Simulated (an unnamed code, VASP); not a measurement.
# BeTe: VASP beside the unnamed code

Contents of INCAR:

```
SYSTEM = BeTe
PREC = Accurate ; ENCUT = 600
EDIFF = 1E-6 ; ISMEAR = 0
SIGMA = 0.02 ; LREAL = .FALSE.
LASPH = .TRUE. ; NELM = 120
ALGO = Normal ; ISIF = 2
LWAVE = .FALSE. ; LCHARG = .TRUE.
LELF = .TRUE. ; LVHAR = .TRUE.
NBANDS = 11 ; GGA_COMPAT = .FALSE.
```

KPOINTS

```
Automatic mesh
0
G
  8 8 8
  0 0 0
```

Contents of POSCAR:

```
BeTe
1.0
    0.0000000000      2.7774117875      2.7774117875
    2.7774117875      0.0000000000      2.7774117875
    2.7774117875      2.7774117875      0.0000000000
Be Te
1 1
Direct
    0.0000000000      0.0000000000      0.0000000000
    0.2500000000      0.2500000000      0.2500000000
```

Input for the unnamed code:

```yaml
crystal:
  lattice:
    - [0.0, 2.7774117875, 2.7774117875]
    - [2.7774117875, 0.0, 2.7774117875]
    - [2.7774117875, 2.7774117875, 0.0]
  atoms:
    - { symbol: Be, position: [0.0, 0.0, 0.0] }
    - { symbol: Te, position: [0.25, 0.25, 0.25] }
basis:
  ecutwfc: 420
kpoints:
  mp_grid: { grid: [8, 8, 8] }
  band_path:
    path:
      - [[0.0, 0.0, 0.0], [-0.5, -0.5, 0.0], [-0.375, -0.375, 0.25]]
      - [[-0.375, 0.0, 0.375], [0.0, 0.0, 0.0], [0.0, 0.0, 0.5], [-0.5, -0.25, 0.25], [-0.5, -0.5, 0.0]]
    npoints: 10
hamiltonian:
  xc: lda
  pseudopotentials: { kind: paw, paw: { folder: soft_1 } }
scf:
  occupations: { method: gaussian, width: 0.02 }
  n_extra_bands: 7
output:
  forces: true
  stress: true
  eigenvalues: true
```

Alike in both runs: task single point; functional LDA; k mesh 8 × 8 × 8; occupations gaussian, width 0.02 eV; no spin polarisation.

|  | VASP | unnamed code |
| --- | --- | --- |
| version | VASP 6.6.1 | unnamed code |
| potentials or method | VASP PAW LDA potentials, release 64 (Be, Te), cutoff 600 eV | scalar-relativistic, plane waves, PAW |
| valence electrons in the cell | 8 | 18 |

The unnamed code gave:

```
gap on the k mesh at the Fermi level (eV) : 1.79
least direct gap on the mesh (eV)         : 3.59
pressure (GPa)                            : 0.0
```

Which values does VASP return?

gap on the k mesh at the Fermi level (eV): 1.77; least direct gap on the mesh (eV): 3.55; pressure (GPa): 0.3.

LDA's correlation is that of Perdew and Zunger in VASP and of Perdew and Wang (1992) in the unnamed code. VASP's potentials hold 8 valence electrons a cell and the unnamed code's 18, so a difference there can come from the potentials and not from the codes.

Neither program's run includes spin-orbit coupling.

Run times:

|  | VASP | unnamed code |
| --- | --- | --- |
| wall time | not given | 1.6 s |
| run on | 1 core | 2 threads |
| processor | Intel Xeon 6975P-C (Granite Rapids) | AMD EPYC 7R13 (Zen 3) |
| launch command | `mpirun -np 1 vasp_std > vasp.out` | `dft run input.yaml --threads 2 --pin off --max-ram 32768MiB --backend cpu --events-out ev --progress --plain --runs-dir out` |

Each time is that of a single run on a shared host, so it is rough. A run may also have computed things that aren't shown. The unnamed code was a development build.
